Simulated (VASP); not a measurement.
Runs of VASP 6.6.1 on MnS. The structure is that of space group F-43m (No. 216), or close to it. The cells are those of the table. 

| cell | gap on the mesh (eV) | pressure (GPa) | moment (μB) |
| --- | --- | --- | --- |
| a = 3.991 Å, angles 60.0°, 2 atoms | none | 0.0 | 4.97 |
| a = 4.070 Å, angles 60.0°, 2 atoms | (c) | -3.0 | 5.00 |
| a = 3.868 Å, angles 60.0°, 2 atoms | none | 3.9 | 4.68 |
| a = 3.910 Å, angles 60.0°, 2 atoms | none | 2.7 | 4.80 |
| a = 4.120 Å, angles 60.0°, 2 atoms | 0.41 | (a) | 5.00 |
| a = 3.951 Å, angles 60.0°, 2 atoms | none | (b) | 4.91 |
| a = 4.031 Å, angles 60.0°, 2 atoms | - | (d) | 4.99 |

Alike in all rows: task single point; level PBE; potentials or basis VASP PAW PBE potentials, release 64 (Mn_pv, S); spin collinear, ferromagnetic start; k mesh 14 × 14 × 14; cutoff (eV) 520; smearing gaussian 0.1 eV.

Task: Estimate the missing entries.

Result: (a) -4.6; (b) 1.4; (c) 0.24; (d) -1.5.

Caveats: a cell with one magnetic atom can't hold antiferromagnetic order, which such compounds often take; semilocal functionals often make such compounds metallic where correlation or magnetic order opens a gap, which also shifts bond lengths (at least some runs); the cell stands under pressure (at least some runs); the cell stands under tension (at least some runs).

A k mesh can miss the band edges.

A gap of «none» marks levels without a gap at the run's occupations.

Cost: 7 timed runs behind this (PBE single point; inputs of 2 atoms) took 77 s to 4.2 min of wall time each (median 2.2 min), on one MPI rank of various AMD EPYC and Intel Xeon processors. Launch command: `mpirun -np 1 vasp_std > vasp.out`. The hosts were shared, so the times are rough.
